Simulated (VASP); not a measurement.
# C in VASP: single point with PBE

Aim: the single point of C with PBE.

All numbers are computed with VASP 6.6.1; they aren't measurements. Logs are shortened: lines on timing, memory, paths and dates and some standing lists are left out, and cuts for length are marked.

## (1) The cell of the first run

The cell holds a slab with vacuum, 10 atoms: a = 2.526 Å, b = 2.526 Å, c = 22.036 Å, α = 90.00°, β = 90.00°, γ = 90.00°.

## (2) Single point, PBE

INCAR

```
ALGO = Normal
DIPOL = 0.5 0.5 0.500
EDIFF = 1E-6
ENCUT = 520
GGA = PE
GGA_COMPAT = False
IDIPOL = 3
ISIF = 2
ISMEAR = 0
LASPH = True
LCHARG = False
LDIPOL = True
LREAL = False
LWAVE = False
NBANDS = 31
NELM = 120
NELMDL = -8
PREC = Accurate
SIGMA = 0.03
```

KPOINTS

```
k-points
0
Gamma
  10 10 1
```

POSCAR

```
C
1.0
    2.5255209497      0.0000000000      0.0000000000
    0.0000000000      2.5255209497      0.0000000000
    0.0000000000      0.0000000000     22.0361585838
C
10
Direct
    0.0000000000      0.0000000000      0.3213117837
    0.0000000000      0.5000000000      0.3569646119
    0.5000000000      0.5000000000      0.3990781071
    0.5000000000      1.0000000000      0.4390639949
    0.0000000000      0.0000000000      0.4798073375
    0.0000000000      0.5000000000      0.5201926343
    0.5000000000      0.5000000000      0.5609360013
    0.5000000000      0.0000000000      0.6009219087
    0.0000000000      0.0000000000      0.6430353926
    0.0000000000      0.5000000000      0.6786882280
```

Potentials or basis: VASP PAW PBE potentials, release 64 (C).

Run with:

```
$ cat potpaw_PBE.64/C/POTCAR > POTCAR
$ mpirun -np 1 vasp_std > vasp.out
```

OUTCAR:

```text
EDIFF = 1E-6
   ENCUT = 520
   GGA = PE
   ISIF = 2
   ISMEAR = 0
   LASPH = True
   LREAL = False
   NELM = 120
   NELMDL = -8
   PREC = Accurate

 ion  position               nearest neighbor table
   1  0.000  0.000  0.321-   2 1.49   2 1.49
   2  0.000  0.500  0.357-   1 1.49   1 1.49   3 1.57   3 1.57
   3  0.500  0.500  0.399-   4 1.54   4 1.54   2 1.57   2 1.57
   4  0.500  0.000  0.439-   3 1.54   3 1.54   5 1.55   5 1.55
   5  0.000  0.000  0.480-   6 1.54   6 1.54   4 1.55   4 1.55
   6  0.000  0.500  0.520-   5 1.54   5 1.54   7 1.55   7 1.55
   7  0.500  0.500  0.561-   8 1.54   8 1.54   6 1.55   6 1.55
   8  0.500  0.000  0.601-   7 1.54   7 1.54   9 1.57   9 1.57
   9  0.000  0.000  0.643-  10 1.49  10 1.49   8 1.57   8 1.57
  10  0.000  0.500  0.679-   9 1.49   9 1.49

  LATTYP: Found a simple tetragonal cell.
 ALAT       =     2.5255209497
 C/A-ratio  =     8.7253913243

  Lattice vectors:

 A1 = (   2.5255209497,   0.0000000000,   0.0000000000)
 A2 = (   0.0000000000,   2.5255209497,   0.0000000000)
 A3 = (   0.0000000000,   0.0000000000,  22.0361585838)

Analysis of symmetry for initial positions (statically):
=====================================================================
 Subroutine PRICEL returns:
 Original cell was already a primitive cell.

 Routine SETGRP: Setting up the symmetry group for a
 simple tetragonal supercell.

 Subroutine GETGRP returns: Found  8 space group operations
 (whereof  4 operations were pure point group operations)
 out of a pool of 16 trial point group operations.

The static configuration has the point symmetry C_2v.
 The point group associated with its full space group is D_2h.

Analysis of symmetry for dynamics (positions and initial velocities):
=====================================================================
 Subroutine PRICEL returns:
 Original cell was already a primitive cell.

 Routine SETGRP: Setting up the symmetry group for a
 simple tetragonal supercell.

 Subroutine GETGRP returns: Found  8 space group operations
 (whereof  4 operations were pure point group operations)
 out of a pool of 16 trial point group operations.

The dynamic configuration has the point symmetry C_2v.
 The point group associated with its full space group is D_2h.

 Subroutine INISYM returns: Found  8 space group operations
 (whereof  4 operations are pure point group operations),
 and found     1 'primitive' translations

----------------------------------------------------------------------------------------

                                     Primitive cell

  volume of cell :     140.5523

  direct lattice vectors                    reciprocal lattice vectors
     2.525520950  0.000000000  0.000000000     0.395957911  0.000000000  0.000000000
     0.000000000  2.525520950  0.000000000     0.000000000  0.395957911  0.000000000
     0.000000000  0.000000000 22.036158584     0.000000000  0.000000000  0.045379960

  length of vectors
     2.525520950  2.525520950 22.036158584     0.395957911  0.395957911  0.045379960

  position of ions in fractional coordinates (direct lattice)
     0.000000000  0.000000000  0.321311784
     0.000000000  0.500000000  0.356964612
     0.500000000  0.500000000  0.399078107
     0.500000000  0.000000000  0.439063995
     0.000000000  0.000000000  0.479807337
     0.000000000  0.500000000  0.520192634
     0.500000000  0.500000000  0.560936001
     0.500000000  0.000000000  0.600921909
     0.000000000  0.000000000  0.643035393
     0.000000000  0.500000000  0.678688228

  ion indices of the primitive-cell ions
   primitive index   ion index
                 1           1
                 2           2
                 3           3
                 4           4
                 5           5
                 6           6
                 7           7
                 8           8
                 9           9
                10          10

----------------------------------------------------------------------------------------

 KPOINTS: k-points

Automatic generation of k-mesh.
 Grid dimensions read from file:
 generate k-points for:   10   10    1

 Generating k-lattice:

  Cartesian coordinates                     Fractional coordinates (reciprocal lattice)
     0.039595791  0.000000000  0.000000000     0.100000000  0.000000000  0.000000000
     0.000000000  0.039595791  0.000000000     0.000000000  0.100000000  0.000000000
     0.000000000  0.000000000  0.045379960     0.000000000  0.000000000  1.000000000

  Length of vectors
     0.039595791  0.039595791  0.045379960

  Shift w.r.t. Gamma in fractional coordinates (k-lattice)
     0.000000000  0.000000000  0.000000000

 Subroutine IBZKPT returns following result:
 ===========================================

 Found     36 irreducible k-points:

 Following reciprocal coordinates:
            Coordinates               Weight
  0.000000  0.000000  0.000000      1.000000
  0.100000  0.000000  0.000000      2.000000
  0.000000  0.100000  0.000000      2.000000
  0.200000  0.000000  0.000000      2.000000
  0.000000  0.200000  0.000000      2.000000
  0.300000  0.000000  0.000000      2.000000
[... 16 lines left out ...]
 -0.200000  0.300000  0.000000      4.000000
  0.400000  0.200000  0.000000      4.000000
 [... further k-points ...]
   k-points           NKPTS =     36   k-points in BZ     NKDIM =     36   number of bands    NBANDS=     31
   number of dos      NEDOS =    301   number of ions     NIONS =     10
   total plane-waves  NPLWV =  67200
   dimension x,y,z NGX =    20 NGY =   20 NGZ =  168
   dimension x,y,z NGXF=    40 NGYF=   40 NGZF=  336
   ions per type =              10
   NGX,Y,Z   is equivalent  to a cutoff of  13.17, 13.17, 12.67 a.u.
   NGXF,Y,Z  is equivalent  to a cutoff of  26.33, 26.33, 25.35 a.u.
 SYSTEM =  unknown system
   PREC   = accura    normal or accurate (medium, high low for compatibility)
   ISTART =      0    job   : 0-new  1-cont  2-samecut
   ICHARG =      2    charge: 1-file 2-atom 10-const
   ISPIN  =      1    spin polarized calculation?
   LNONCOLLINEAR =      F non collinear calculations
   LSORBIT =      F    spin-orbit coupling
   LASPH  =      T    aspherical Exc in radial PAW
   ENCUT  =  520.0 eV  38.22 Ry    6.18 a.u.   4.70  4.70 40.97*2*pi/ulx,y,z
   NELM   =    120;   NELMIN=  2; NELMDL= -8     # of ELM steps
   EDIFF  = 0.1E-05   stopping-criterion for ELM
   LREAL  =      F    real-space projection
   EDIFFG = 0.1E-04   stopping-criterion for IOM
   NSW    =      0    number of steps for IOM
   IBRION =     -1    ionic relax: 0-MD 1-quasi-New 2-CG
   NFREE  =      0    steps in history (QN), initial steepest desc. (CG)
   ISIF   =      2    stress and relaxation
   ISYM   =      2    0-nonsym 1-usesym 2-fastsym
   POTIM  = 0.5000    time-step for ionic-motion
   TEBEG  =    0.0;   TEEND  =   0.0 temperature during run
   PSTRESS=    0.0 pullay stress
   NELECT =      40.0000    total number of electrons
   NUPDOWN=      -1.0000    fix difference up-down
   EMIN   =  10.00;   EMAX   =-10.00  energy-range for DOS
   EFERMI =   0.00;   METHOD = LEGACY
   ISMEAR =     0;   SIGMA  =   0.03  broadening in eV -4-tet -1-fermi 0-gaus
   EFERMI_NEDOS =   21; number of points for ismear=-14 and -15
   IALGO  =     38    algorithm
   IMIX   =      4    mixing-type and parameters
     AMIX     =   0.40;   BMIX     =  1.00
     AMIX_MAG =   1.60;   BMIX_MAG =  1.00
  volume/ion in A,a.u.               =      14.06        94.85
  Fermi-wavevector in a.u.,A,eV,Ry     =   1.076834  2.034922 15.776936  1.159572
  Thomas-Fermi vector in A             =   2.212730
   LORBIT       =      0    0 simple, 1 ext, 2 COOP (PROOUT), +10 PAW based schemes
   GGA     = PE    functional components
   LHFCALC =     F    Hartree Fock is set to
   AEXX    =    0.0000 exact exchange contribution
   IVDW    =     0    specifies the selected vdW correction
   LEPSILON=     F    determine dielectric tensor
   LRPA    =     F    only Hartree local field effects (RPA)
 non-spin polarized calculation
 Gauss-broadening in eV      SIGMA  =   0.03
  energy-cutoff  :      520.00
  volume of cell :      140.55
 maximum number of plane-waves:      3853
   NGX =  9   NGY =  9   NGZ = 81

 dipolmoment           0.000000      0.000000     -0.000000 electrons x Angstroem

 number of electron      40.0000002 magnetization

 dipolmoment           0.000000      0.000000      0.000005 electrons x Angstroem

 Free energy of the ion-electron system (eV)
  ---------------------------------------------------
  ext. energy  EPLUGINS =         0.00000000
  ---------------------------------------------------
  free energy    TOTEN  =       -84.20950268 eV

  energy without entropy =      -84.20860245  energy(sigma->0) =      -84.20905257

 E-fermi :  -0.2954     XC(G=0):  -6.3275

 val. band max:       -0.3047204884   @ k =   0.0000   0.1000   0.0000
 cond. band min:      -0.2604003926   @ k =   0.4000   0.4000   0.0000
 fundamental gap:      0.0443200958
 Fermi energy:        -0.2954110326

 k-point     1 :       0.0000    0.0000    0.0000
  band No.  band energies     occupation
      1     -21.7882      2.00000
      2     -20.7072      2.00000
      3     -19.0920      2.00000
      4     -16.9238      2.00000
      5     -14.1990      2.00000
      6     -11.1224      2.00000
[... 23 lines left out ...]
     30       6.7457      0.00000
     31       6.8433      0.00000

 k-point     2 :       0.1000    0.0000    0.0000
  band No.  band energies     occupation
      1     -21.6049      2.00000
      2     -20.5270      2.00000
      3     -18.9189      2.00000
      4     -16.7668      2.00000
      5     -14.1065      2.00000
      6     -11.0296      2.00000
[... 740 lines left out ...]
 k-point    24 :       0.4000    0.2000    0.0000
  band No.  band energies     occupation
      1     -18.2062      2.00000
      2     -17.2319      2.00000
      3     -15.9272      2.00000
      4     -14.9708      2.00000
      5     -14.8111      2.00000
      6     -12.1693      2.00000
[... 23 lines left out ...]
     30      10.3183      0.00000
     31      10.7278      0.00000

 [... further k-points ...]

------------------------ aborting loop because EDIFF is reached ----------------------------------------

 vacuum level on the upper side and lower side of the slab       (xc-potential included)        -0.112        -0.112

  FORCE on cell =-STRESS in cart. coord.  units (eV):
  Direction    XX          YY          ZZ          XY          YZ          ZX
  --------------------------------------------------------------------------------------
  -------------------------------------------------------------------------------------
  Total       -6.6587435      0.1348914      0.2379271      0.0000000      0.0000000      0.0000000
  in kB      -75.9040638      1.5376478      2.7121686      0.0000000      0.0000000      0.0000000
  external PRESSURE =     -23.8847491 kB  Pullay stress =       0.0000000 kB

 VOLUME and BASIS-vectors are now :
 -----------------------------------------------------------------------------
  energy-cutoff  :      520.00
  volume of cell :      140.55
      direct lattice vectors                 reciprocal lattice vectors
     2.525520950  0.000000000  0.000000000     0.395957911  0.000000000  0.000000000
     0.000000000  2.525520950  0.000000000     0.000000000  0.395957911  0.000000000
     0.000000000  0.000000000 22.036158584     0.000000000  0.000000000  0.045379960

 POSITION                                       TOTAL-FORCE (eV/Angst)
 -----------------------------------------------------------------------------------
      0.00000      0.00000      7.08048         0.000000      0.000000     -0.048550
      0.00000      1.26276      7.86613         0.000000      0.000000      0.013901
      1.26276      1.26276      8.79415         0.000000      0.000000     -0.004512
      1.26276      0.00000      9.67528         0.000000      0.000000      0.002357
      0.00000      0.00000     10.57311         0.000000      0.000000     -0.001494
      0.00000      1.26276     11.46305         0.000000      0.000000      0.001494
      1.26276      1.26276     12.36087         0.000000      0.000000     -0.002357
      1.26276      0.00000     13.24201         0.000000      0.000000      0.004512
      0.00000      0.00000     14.17003         0.000000      0.000000     -0.013901
      0.00000      1.26276     14.95568         0.000000      0.000000      0.048550
 -----------------------------------------------------------------------------------
    total drift:                                0.000000     -0.000000      0.000957

  FREE ENERGIE OF THE ION-ELECTRON SYSTEM (eV)
  ---------------------------------------------------
  free  energy   TOTEN  =       -84.2095026838 eV

  energy  without entropy=      -84.2086024464  energy(sigma->0) =      -84.20905257

 vacuum level on the upper side and lower side of the slab         6.878         6.878
```

It took 4.8 min on 1 thread of Intel Xeon 8481C, shared host; peak memory 0.29 GiB.

What came out:

- Free energy: -84.2095 eV
- Largest force: 0.049 eV/Å
- Band gap on the k mesh: zero (bands 20 and 21 overlap by 0.43 eV)

Forces in eV/Å, atoms in the order of the input:
```
C    0.000  0.000 -0.049
C    0.000  0.000  0.014
C    0.000  0.000 -0.005
C    0.000  0.000  0.002
C    0.000  0.000 -0.001
C    0.000  0.000  0.001
C    0.000  0.000 -0.002
C    0.000  0.000  0.005
C    0.000  0.000 -0.014
C    0.000  0.000  0.049
```

Levels at points of the mesh, in eV from the Fermi level:
| k point | band 18 | band 19 | band 20 | band 21 | band 22 | band 23 |
| --- | --- | --- | --- | --- | --- | --- |
| (0.00, 0.00, 0.00) | -1.20 | -0.10 | 0.24 | 3.09 | 3.88 | 4.00 |
| (0.50, 0.00, 0.00) | -3.34 | -0.57 | -0.24 | 0.49 | 0.67 | 7.64 |
| (0.00, 0.50, 0.00) | -2.82 | -1.20 | -1.20 | 3.99 | 3.99 | 7.72 |
| (0.50, 0.50, 0.00) | -6.66 | -1.74 | -1.74 | -0.18 | -0.18 | 5.62 |

The gap in the log of VASP goes by the Fermi energy; the results here count the filled bands.